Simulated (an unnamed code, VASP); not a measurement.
# Ru: VASP beside the unnamed code

```xyz
2
Lattice="0.0000 2.5818 2.5818 2.5818 0.0000 2.5818 2.5818 2.5818 0.0000" Properties=species:S:1:pos:R:3 pbc="T T T"
Ru   -0.4131   -0.8778   -0.8778
Ru    0.4131    0.8778    0.8778
```

Change from the starting cell: shortest bond scaled by 0.64, PAW files.

Alike in both runs: task electric field gradients; functional r2SCAN; k mesh 10 × 10 × 10; occupations fermi-dirac, width 0.05 eV; no spin polarisation.

```csv
,VASP,unnamed code
version,VASP 6.6.1,unnamed code
potentials or method,"VASP PAW PBE potentials, release 64 (Ru_sv)","PAW with the unnamed code's default frozen-core files, scalar-relativistic"
plane-wave cutoff (eV),460,500
valence electrons in the cell,32,32
```

VASP gave:

| Quantity | Value |
| --- | --- |
| rms of the force components (eV/Å) | 62.312 |
| size of Vzz on the site where it differs most (V/Å²) | 31.2 |

Problem. What did the unnamed code give for the same quantities?

Solution. rms of the force components (eV/Å): 68.993; size of Vzz on the site where it differs most (V/Å²): 383.1.

VASP's potentials were made for PBE, not for r2SCAN. Atom by atom the forces differ by 6.682 eV/Å (rms over components). One of these differences is far larger than is usual between the two programs; its cause wasn't traced. The functional is the same, so the differences come from potentials, cutoffs and numerics.

Noted on VASP's run: the cell as given lies far from equilibrium.

How long it took:

- unnamed code: 12 s of wall time on 1 thread of an Arm Neoverse V2, started by `dft run input.yaml --threads 1 --pin off --max-ram 2048MiB --backend cpu --events-out ev --progress --plain --runs-dir out`.

Each run was timed once on a host shared with other jobs, which can slow it. A time includes anything else that the run computed. The unnamed code was a development build. These times show the scale of the cost.
